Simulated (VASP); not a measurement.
A run of VASP 6.6.1:

The input INCAR:

```
SYSTEM = Y2Ge
PREC = Accurate
ENCUT = 500
EDIFF = 1E-7
ISMEAR = 0
SIGMA = 0.1
LREAL = .False.
LASPH = .True.
NELM = 120
ALGO = Normal
ISIF = 3
LWAVE = .False.
LCHARG = .False.
GGA = PE
IBRION = 2
NSW = 90
EDIFFG = -0.04
GGA_COMPAT = .False.
NELMIN = 4
```

Contents of KPOINTS:

```
regular mesh
0
Gamma
  6 6 6
  0 0 0
```

The input POSCAR:

```
Y2Ge
1.0
    4.7644725684      0.0000000000      0.0000000000
   -2.3822362843      4.1261542799      0.0000000000
    0.0000000000      0.0000000000      3.3511594382
Y Ge
2 1
Direct
    0.3333333333      0.6666666667      0.5000000000
    0.6666666667      0.3333333333      0.5000000000
    0.0000000000      0.0000000000      0.0000000000
```

Potentials or basis: VASP PAW PBE potentials, release 64 (Y_sv, Ge_d).

The run is started by

```console
$ cat potpaw_PBE.64/Y_sv/POTCAR potpaw_PBE.64/Ge_d/POTCAR > POTCAR
$ mpirun -np 1 vasp_std > vasp.out
```

Hardware: 1 thread of Intel Xeon 8481C (shared host).

How long does it take, and how much memory?

Run time: 3.5 min on 1 thread of Intel Xeon 8481C, on a shared host, peak memory 0.21 GiB. Counts: scf iterations 54, k points 28, ion steps 5.
